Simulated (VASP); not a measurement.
A run of VASP 6.6.1:

Contents of INCAR:

```
ALGO = Normal ; EDIFF = 1E-6
ENCUT = 600 ; GGA = PE
GGA_COMPAT = F ; ISIF = 2
ISMEAR = 0 ; LASPH = T
LCHARG = F ; LMAXMIX = 6
LREAL = F ; LWAVE = F
NBANDS = 22 ; NELM = 200
PREC = Accurate ; SIGMA = 0.1
```

Contents of KPOINTS:

```
k-points
0
Gamma
  7 7 7
```

POSCAR

```
YbH3
1.0
    0.0000000000      2.5322754650      2.5322754650
    2.5322754650      0.0000000000      2.5322754650
    2.5322754650      2.5322754650      0.0000000000
Yb H
1 3
Direct
    0.0000000000      0.0000000000      0.0000000000
    0.7500000000      0.7500000000      0.7500000000
    0.2500000000      0.2500000000      0.2500000000
    0.5000000000      0.5000000000      0.5000000000
```

Potentials or basis: VASP PAW PBE potentials, release 64 (Yb, H).

Run with:

```console
$ cat potpaw_PBE.64/Yb/POTCAR potpaw_PBE.64/H/POTCAR > POTCAR
$ mpirun -np 1 vasp_std > vasp.out
```

Hardware: 1 thread of Intel Xeon 8481C, with other jobs on the host.

Question: Estimate the wall time of this run.

Answer: It took 54 s on 1 thread of Intel Xeon 8481C, with other jobs on the host, peak memory 0.19 GiB. Counts: scf iterations 23, k points 20.
